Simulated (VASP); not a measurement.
# Hf7SiO15 (a cell with a defect) in VASP: a series of runs

Runs on Hf7SiO15 (a cell with a defect). Level: PBE. Tasks: single point.

Everything below comes from runs of VASP 6.6.1. Logs are shortened: lines on timing, memory, paths and dates and some standing lists are left out, and cuts for length are marked.

**1. The cell of the first run**

The cell holds a defect, 23 atoms: a = 7.192 Å, b = 7.352 Å, c = 7.330 Å, α = 58.66°, β = 60.82°, γ = 60.52°.

**2. Single point, PBE**

Contents of INCAR:

```
PREC = Accurate ; ENCUT = 520
EDIFF = 1E-6 ; ISMEAR = -1
SIGMA = 0.01 ; LREAL = False
LASPH = True ; NELM = 120
ALGO = Normal ; ISIF = 2
LWAVE = False ; LCHARG = True
GGA = PE ; LELF = True
LVHAR = True ; NBANDS = 99
GGA_COMPAT = False
```

Contents of KPOINTS:

```
Automatic mesh
0
Gamma
  1 1 1
```

Contents of POSCAR:

```
Hf7SiO15
1.0
    0.0000000000      5.0697034800      5.1017273300
    5.2943205200      0.0000000000      5.1017273300
    5.2943205200      5.0697034800      0.0000000000
Hf Si O
7 1 15
Direct
    0.2509065803      0.0154790793      0.0109998616
    0.2605897594      0.4692040455      1.0171944395
    0.7905119580      1.0032993157      0.4812371740
    0.2704486775      0.0241989786      0.4749481716
    0.7507241660      0.5506425223     -0.0302741408
    0.2623918136      0.5276678543      0.4411238879
    0.7881780432      1.0040961041      0.9692067891
    0.6432495567      0.4523487845      0.5962061678
    0.0306204308      0.3079066774      0.0727899564
    0.6274754310      0.6775868683      0.3746524094
    0.3828256150      0.4233558475      0.7035744125
    0.9040906571      0.9576817164      0.1886036241
    0.1648125772      0.3633432465      0.3604325403
    0.6053786798      0.9048790235      0.8443830329
    0.3515742720      0.6649098841      0.0888858079
    0.8273933831      0.1921195512      0.6036747314
    0.1684361038      0.8711498358      0.3835802046
    0.6367255841      0.4152724261      0.8498045511
    0.4378111647      0.1127600082      0.1210244775
    0.9320364061      0.6099662317      0.6444100334
    0.1554187403      0.0640751542      0.7706829575
   -0.0141000802      0.7166829052      0.9254095913
    0.5919053021      0.3115361603      0.3334523679
```

Potentials or basis: VASP PAW PBE potentials, release 64 (Hf_pv, Si, O).

On the command line:

```bash
$ cat potpaw_PBE.64/Hf_pv/POTCAR potpaw_PBE.64/Si/POTCAR potpaw_PBE.64/O/POTCAR > POTCAR
$ mpirun -np 1 vasp_gam > vasp.out
```

OUTCAR:

```text
PREC = Accurate
   ENCUT = 520
   EDIFF = 1E-6
   ISMEAR = -1
   LREAL = False
   LASPH = True
   NELM = 120
   ISIF = 2
   GGA = PE

 ion  position               nearest neighbor table
   1  0.251  0.015  0.011-  21 2.00   9 2.07  15 2.13  14 2.15  17 2.23  12 2.32  19 2.36   6 3.32
                             2 3.39   3 3.42   4 3.51   7 3.53   5 3.55   7 3.69   5 3.80   4 3.83
   2  0.261  0.469  0.017-  22 2.04  13 2.05  19 2.16  11 2.17  15 2.20   9 2.25  18 2.28   8 2.98
                             4 3.25   6 3.36   1 3.39   5 3.58   7 3.66   5 3.68   7 3.70
   3  0.791  0.003  0.481-  23 2.03  12 2.04  16 2.17  14 2.21  17 2.25  20 2.35   8 3.36   5 3.39
                             1 3.42   6 3.50   4 3.51   7 3.57   4 3.69   7 3.76   5 3.81   6 3.86
   4  0.270  0.024  0.475-  13 2.02  21 2.04  17 2.08  19 2.14  16 2.64  10 2.70   2 3.25   1 3.51
                             3 3.51   6 3.55   7 3.59   3 3.69   7 3.77   6 3.82   1 3.83
   5  0.751  0.551  0.970-  20 2.01   9 2.09  14 2.12  18 2.20  22 2.35  23 2.37  15 2.38   3 3.39
                             7 3.47   6 3.53   1 3.55   2 3.58   2 3.68   1 3.80   3 3.81   6 3.84
   6  0.262  0.528  0.441-  13 2.07  20 2.07  15 2.10  11 2.12  17 2.12  23 2.13   8 3.16   1 3.32
                             2 3.36   3 3.50   5 3.53   4 3.55   4 3.82   5 3.84   3 3.86
   7  0.788  0.004  0.969-  12 1.96  22 1.97  19 2.11  16 2.23  14 2.43  21 2.45  18 2.46  10 2.81
                             8 3.07   5 3.47   1 3.53   3 3.57   4 3.59   2 3.66   1 3.69   2 3.70
   8  0.643  0.452  0.596-  10 1.61  16 1.70  18 1.71  11 1.72   2 2.98   7 3.07   6 3.16   3 3.36

   9  0.031  0.308  0.073-   1 2.07   5 2.09   2 2.25
  10  0.627  0.678  0.375-   8 1.61   4 2.70   7 2.81
  11  0.383  0.423  0.704-   8 1.72   6 2.12   2 2.17
  12  0.904  0.958  0.189-   7 1.96   3 2.04   1 2.32
  13  0.165  0.363  0.360-   4 2.02   2 2.05   6 2.07
  14  0.605  0.905  0.844-   5 2.12   1 2.15   3 2.21   7 2.43
  15  0.352  0.665  0.089-   6 2.10   1 2.13   2 2.20   5 2.38
  16  0.827  0.192  0.604-   8 1.70   3 2.17   7 2.23   4 2.64
  17  0.168  0.871  0.384-   4 2.08   6 2.12   1 2.23   3 2.25
  18  0.637  0.415  0.850-   8 1.71   5 2.20   2 2.28   7 2.46
  19  0.438  0.113  0.121-   7 2.11   4 2.14   2 2.16   1 2.36
  20  0.932  0.610  0.644-   5 2.01   6 2.07   3 2.35
  21  0.155  0.064  0.771-   1 2.00   4 2.04   7 2.45
  22  0.986  0.717  0.925-   7 1.97   2 2.04   5 2.35
  23  0.592  0.312  0.333-   3 2.03   6 2.13   5 2.37

  LATTYP: Found a face centered orthorhombic cell.
 ALAT       =    10.1394069600
 B/A-ratio  =     1.0063167107
 C/A-ratio  =     1.0443057549

  Lattice vectors:

 A1 = (  -5.2943205200,   0.0000000000,  -5.1017273300)
 A2 = (  -5.2943205200,   5.0697034800,   0.0000000000)
 A3 = (   0.0000000000,   5.0697034800,  -5.1017273300)

Analysis of symmetry for initial positions (statically):
=====================================================================
 Subroutine PRICEL returns:
 Original cell was already a primitive cell.

 Routine SETGRP: Setting up the symmetry group for a
 face centered orthorhombic supercell.

 Subroutine GETGRP returns: Found  1 space group operations
 (whereof  1 operations were pure point group operations)
 out of a pool of  8 trial point group operations.

The static configuration has the point symmetry C_1 .

Analysis of symmetry for dynamics (positions and initial velocities):
=====================================================================
 Subroutine PRICEL returns:
 Original cell was already a primitive cell.

 Routine SETGRP: Setting up the symmetry group for a
 face centered orthorhombic supercell.

 Subroutine GETGRP returns: Found  1 space group operations
 (whereof  1 operations were pure point group operations)
 out of a pool of  8 trial point group operations.

The dynamic configuration has the point symmetry C_1 .

 Subroutine INISYM returns: Found  1 space group operations
 (whereof  1 operations are pure point group operations),
 and found     1 'primitive' translations

----------------------------------------------------------------------------------------

                                     Primitive cell

  volume of cell :     273.8672

  direct lattice vectors                    reciprocal lattice vectors
     0.000000000  5.069703480  5.101727330    -0.094440825  0.098625097  0.098006022
     5.294320520  0.000000000  5.101727330     0.094440825 -0.098625097  0.098006022
     5.294320520  5.069703480  0.000000000     0.094440825  0.098625097 -0.098006022

  length of vectors
     7.192323347  7.352377270  7.330192572     0.168080813  0.168080813  0.168080813

  position of ions in fractional coordinates (direct lattice)
     0.250906580  0.015479079  0.010999862
     0.260589759  0.469204045  0.017194440
     0.790511958  0.003299316  0.481237174
     0.270448677  0.024198979  0.474948172
     0.750724166  0.550642522  0.969725859
     0.262391814  0.527667854  0.441123888
[... 15 lines left out ...]
     0.985899920  0.716682905  0.925409591
     0.591905302  0.311536160  0.333452368

  ion indices of the primitive-cell ions
   primitive index   ion index
                 1           1
                 2           2
                 3           3
                 4           4
                 5           5
                 6           6
[... 15 lines left out ...]
                22          22
                23          23

----------------------------------------------------------------------------------------

 KPOINTS: Automatic mesh

Automatic generation of k-mesh.
 Grid dimensions read from file:
 generate k-points for:    1    1    1

 Generating k-lattice:

  Cartesian coordinates                     Fractional coordinates (reciprocal lattice)
    -0.094440825  0.098625097  0.098006022     1.000000000 -0.000000000  0.000000000
     0.094440825 -0.098625097  0.098006022    -0.000000000  1.000000000  0.000000000
     0.094440825  0.098625097 -0.098006022     0.000000000  0.000000000  1.000000000

  Length of vectors
     0.168080813  0.168080813  0.168080813

  Shift w.r.t. Gamma in fractional coordinates (k-lattice)
     0.000000000  0.000000000  0.000000000

 Subroutine IBZKPT returns following result:
 ===========================================

 Found      1 irreducible k-points:

 Following reciprocal coordinates:
            Coordinates               Weight
  0.000000  0.000000  0.000000      1.000000
   k-points           NKPTS =      1   k-points in BZ     NKDIM =      1   number of bands    NBANDS=     99
   number of dos      NEDOS =    301   number of ions     NIONS =     23
   total plane-waves  NPLWV = 169344
   dimension x,y,z NGX =    54 NGY =   56 NGZ =   56
   dimension x,y,z NGXF=   108 NGYF=  112 NGZF=  112
   ions per type =               7   1  15
   NGX,Y,Z   is equivalent  to a cutoff of  12.48, 12.66, 12.70 a.u.
   NGXF,Y,Z  is equivalent  to a cutoff of  24.96, 25.32, 25.40 a.u.
 SYSTEM =  unknown system
   PREC   = accura    normal or accurate (medium, high low for compatibility)
   ISTART =      0    job   : 0-new  1-cont  2-samecut
   ICHARG =      2    charge: 1-file 2-atom 10-const
   ISPIN  =      1    spin polarized calculation?
   LNONCOLLINEAR =      F non collinear calculations
   LSORBIT =      F    spin-orbit coupling
   LASPH  =      T    aspherical Exc in radial PAW
   ENCUT  =  520.0 eV  38.22 Ry    6.18 a.u.  13.37 13.67 13.63*2*pi/ulx,y,z
   NELM   =    120;   NELMIN=  2; NELMDL= -5     # of ELM steps
   EDIFF  = 0.1E-05   stopping-criterion for ELM
   LREAL  =      F    real-space projection
[... 7 lines left out ...]
   TEBEG  =    0.0;   TEEND  =   0.0 temperature during run
   PSTRESS=    0.0 pullay stress
   NELECT =     164.0000    total number of electrons
   NUPDOWN=      -1.0000    fix difference up-down
   EMIN   =  10.00;   EMAX   =-10.00  energy-range for DOS
   EFERMI =   0.00;   METHOD = LEGACY
   ISMEAR =    -1;   SIGMA  =   0.01  broadening in eV -4-tet -1-fermi 0-gaus
   EFERMI_NEDOS =   21; number of points for ismear=-14 and -15
   IALGO  =     38    algorithm
   IMIX   =      4    mixing-type and parameters
     AMIX     =   0.40;   BMIX     =  1.00
     AMIX_MAG =   1.60;   BMIX_MAG =  1.00
  volume/ion in A,a.u.               =      11.91        80.35
  Fermi-wavevector in a.u.,A,eV,Ry     =   1.379885  2.607604 25.906602  1.904082
  Thomas-Fermi vector in A             =   2.504813
   LORBIT       =      0    0 simple, 1 ext, 2 COOP (PROOUT), +10 PAW based schemes
   GGA     = PE    functional components
   LHFCALC =     F    Hartree Fock is set to
   AEXX    =    0.0000 exact exchange contribution
   IVDW    =     0    specifies the selected vdW correction
   LEPSILON=     F    determine dielectric tensor
   LRPA    =     F    only Hartree local field effects (RPA)
 non-spin polarized calculation
  energy-cutoff  :      520.00
  volume of cell :      273.87
 maximum number of plane-waves:      3694
 NGX is ok and might be reduce to    54
   NGX = 27   NGY = 27   NGZ = 27

 number of electron     163.9999996 magnetization

 Free energy of the ion-electron system (eV)
  ---------------------------------------------------
  ext. energy  EPLUGINS =         0.00000000
  ---------------------------------------------------
  free energy    TOTEN  =      -222.13856134 eV

  energy without entropy =     -222.13856134  energy(sigma->0) =     -222.13856134

 E-fermi :   6.0924     XC(G=0): -11.2572

 val. band max:        5.7608951112   @ k =   0.0000   0.0000   0.0000
 cond. band min:       7.0505739163   @ k =   0.0000   0.0000   0.0000
 fundamental gap:      1.2896788050
 Fermi energy:         6.0923575764

 k-point     1 :       0.0000    0.0000    0.0000
  band No.  band energies     occupation
      1     -26.7272      2.00000
      2     -26.6814      2.00000
      3     -26.6218      2.00000
      4     -26.6048      2.00000
      5     -26.5692      2.00000
      6     -26.5325      2.00000
[... 86 lines left out ...]
     93       8.7921      0.00000
     94       8.8130      0.00000
 [bands above 94 left out]

------------------------ aborting loop because EDIFF is reached ----------------------------------------

  FORCE on cell =-STRESS in cart. coord.  units (eV):
  Direction    XX          YY          ZZ          XY          YZ          ZX
  --------------------------------------------------------------------------------------
  -------------------------------------------------------------------------------------
  Total       -1.6312017     -7.5220530      3.2733976      2.3032654     -4.1521762      2.8791519
  in kB       -9.5428524    -44.0054981     19.1500239     13.4745583    -24.2910525     16.8436085
  external PRESSURE =     -11.4661089 kB  Pullay stress =       0.0000000 kB

 VOLUME and BASIS-vectors are now :
 -----------------------------------------------------------------------------
  energy-cutoff  :      520.00
  volume of cell :      273.87
      direct lattice vectors                 reciprocal lattice vectors
     0.000000000  5.069703480  5.101727330    -0.094440825  0.098625097  0.098006022
     5.294320520  0.000000000  5.101727330     0.094440825 -0.098625097  0.098006022
     5.294320520  5.069703480  0.000000000     0.094440825  0.098625097 -0.098006022

 POSITION                                       TOTAL-FORCE (eV/Angst)
 -----------------------------------------------------------------------------------
      0.14019      1.32779      1.35903        -0.003851      0.011784     -0.085657
      2.57515      1.40828      3.72321        -0.032097      0.031928     -0.087892
      2.56529      6.44739      4.04981        -0.006165      0.019518      0.099433
      2.64264      3.77894      1.50321         0.048031     -0.155180      0.047612
      8.04932      8.72217      6.63922        -0.078470     -0.041817      0.082373
      5.12909      3.56662      4.03067        -0.041834     -0.074146      0.018937
[... 15 lines left out ...]
      8.69376      9.68977      8.68611         0.071922      0.037900     -0.011026
      3.41478      4.69129      4.60911         0.035203      0.036158     -0.022313
 -----------------------------------------------------------------------------------
    total drift:                               -0.000136     -0.000722     -0.000346

  FREE ENERGIE OF THE ION-ELECTRON SYSTEM (eV)
  ---------------------------------------------------
  free  energy   TOTEN  =      -222.1385613397 eV

  energy  without entropy=     -222.1385613397  energy(sigma->0) =     -222.13856134
```

Wall time 43 s (1 thread of Intel Xeon 6975P-C (Granite Rapids), shared host); peak memory 0.4 GiB.

Results:

```yaml
Free_energy: -222.1386 eV
Pressure: -1.1 GPa
Largest_force: 0.169 eV/Å
```

Forces in eV/Å, atoms in the order of the input:
```
Hf  -0.004  0.012 -0.086
Hf  -0.032  0.032 -0.088
Hf  -0.006  0.020  0.099
Hf   0.048 -0.155  0.048
Hf  -0.078 -0.042  0.082
Hf  -0.042 -0.074  0.019
Hf  -0.054  0.034  0.006
Si   0.039  0.096 -0.044
O   -0.061 -0.029  0.033
O   -0.012 -0.119  0.075
O    0.066 -0.094 -0.061
O    0.041 -0.056  0.009
O   -0.087  0.068  0.085
O   -0.026  0.013 -0.033
O    0.060  0.028 -0.025
O   -0.089  0.033 -0.112
O   -0.009  0.001  0.017
O    0.098  0.079 -0.035
O    0.028 -0.018  0.014
O    0.054  0.048  0.036
O   -0.042  0.049 -0.006
O    0.072  0.038 -0.011
O    0.035  0.036 -0.022
```

Stress tensor (GPa, compression positive):
```
-0.95  1.35  1.68
 1.35 -4.40 -2.43
 1.68 -2.43  1.92
```

Levels at points of the mesh, in eV from the Fermi level:
| k point | band 78 | band 79 | band 80 | band 81 | band 82 | band 83 | band 84 | band 85 | band 86 | band 87 |
| --- | --- | --- | --- | --- | --- | --- | --- | --- | --- | --- |
| (0.00, 0.00, 0.00) | -3.65 | -3.55 | -3.29 | -3.21 | -0.33 | 0.96 | 1.37 | 1.73 | 1.86 | 2.05 |

Caveat: the k points lie up to 1.06 Å⁻¹ apart; spin-orbit coupling is left out, which moves the levels of the heavy elements.

**3. Single point, PBE**

Contents of INCAR:

```
SYSTEM = Hf7SiO15
PREC = Accurate
ENCUT = 520
EDIFF = 1E-6
ISMEAR = -1
SIGMA = 0.01
LREAL = .False.
LASPH = .True.
NELM = 120
ALGO = Normal
ISIF = 2
LWAVE = .False.
LCHARG = .True.
GGA = PE
LELF = .True.
LVHAR = .True.
NBANDS = 99
GGA_COMPAT = .False.
```

Contents of KPOINTS:

```
regular mesh
0
Gamma
  1 1 1
  0 0 0
```

Contents of POSCAR:

```
Hf7SiO15
1.0
    0.0000000000      5.0697034800      5.1017273300
    5.2943205200      0.0000000000      5.1017273300
    5.2943205200      5.0697034800      0.0000000000
Hf Si O
7 1 15
Direct
    0.2544010361      0.0162545499      0.0172071567
    0.2733503917      0.4800501237      1.0028589617
    0.8001857544      0.9769003997      0.4927527825
    0.2510191249      0.0529093094      0.4735423834
    0.7542621037      0.5524517932     -0.0208606306
    0.2729318363      0.5183509468      0.4437037647
    0.7860054113      1.0229234873      0.9585628924
    0.6454556030      0.4827183718      0.5694302428
    0.0327182115      0.3088118013      0.0722784618
    0.6269628906      0.5967616631      0.3077969072
    0.3929936283      0.4161583967      0.7065547027
    0.9106574166      0.9499720107      0.1876872937
    0.1401368669      0.3896162589      0.3461402911
    0.6086897583      0.9068588981      0.8446149624
    0.3620564301      0.6598066886      0.0907751821
    0.8388306192      0.1917344542      0.5908806112
    0.1696949938      0.8794453569      0.3864341785
    0.6596976877      0.3919551454      0.8658759540
    0.4402186608      0.1093951893      0.1280396232
    0.9416582671      0.6156744726      0.6441372398
    0.1621402201      0.0839895549      0.7651254511
    0.0033580670      0.7320175730      0.9086432006
    0.5369986633      0.2316604096      0.3947854180
```

Potentials or basis: VASP PAW PBE potentials, release 64 (Hf_pv, Si, O).

On the command line:

```bash
$ cat potpaw_PBE.64/Hf_pv/POTCAR potpaw_PBE.64/Si/POTCAR potpaw_PBE.64/O/POTCAR > POTCAR
$ mpirun -np 1 vasp_gam > vasp.out
```

It took 38 s on 1 thread of Intel Xeon 6975P-C (Granite Rapids), shared host; peak memory 0.4 GiB.

The run converged. Its results:

- Free energy: -222.8924 eV
- Pressure: -4.3 GPa
- Largest force: 1.058 eV/Å

Forces on the atoms (eV/Å):
```
Hf   0.084  0.048 -0.042
Hf   0.004  0.037  0.039
Hf  -0.081  0.121 -0.036
Hf   0.234 -0.266  0.128
Hf   0.083  0.036  0.124
Hf  -0.071  0.020  0.026
Hf   0.062 -0.049  0.114
Si   0.083 -0.062  0.197
O   -0.031 -0.045  0.047
O   -0.861 -0.461 -0.407
O    0.088 -0.020 -0.052
O    0.024 -0.023  0.007
O   -0.012 -0.102  0.089
O   -0.012  0.044  0.009
O    0.052  0.089  0.006
O   -0.105  0.078 -0.045
O    0.102 -0.008  0.067
O    0.041  0.261 -0.039
O    0.063  0.033  0.014
O    0.127  0.076  0.129
O    0.054  0.050  0.138
O    0.088  0.042  0.167
O   -0.016  0.100 -0.681
```

Stress tensor (GPa, compression positive):
```
-6.86  1.41 -0.41
 1.41 -6.05 -4.15
-0.41 -4.15 -0.10
```

Levels at points of the mesh, in eV from the Fermi level:
| k point | band 79 | band 80 | band 81 | band 82 | band 83 | band 84 | band 85 | band 86 |
| --- | --- | --- | --- | --- | --- | --- | --- | --- |
| (0.00, 0.00, 0.00) | -2.74 | -2.65 | -2.45 | -0.31 | 1.78 | 1.84 | 2.30 | 2.49 |

Caveat: the k points lie up to 1.06 Å⁻¹ apart; spin-orbit coupling is left out, which moves the levels of the heavy elements.

[end of part 1 of 2]
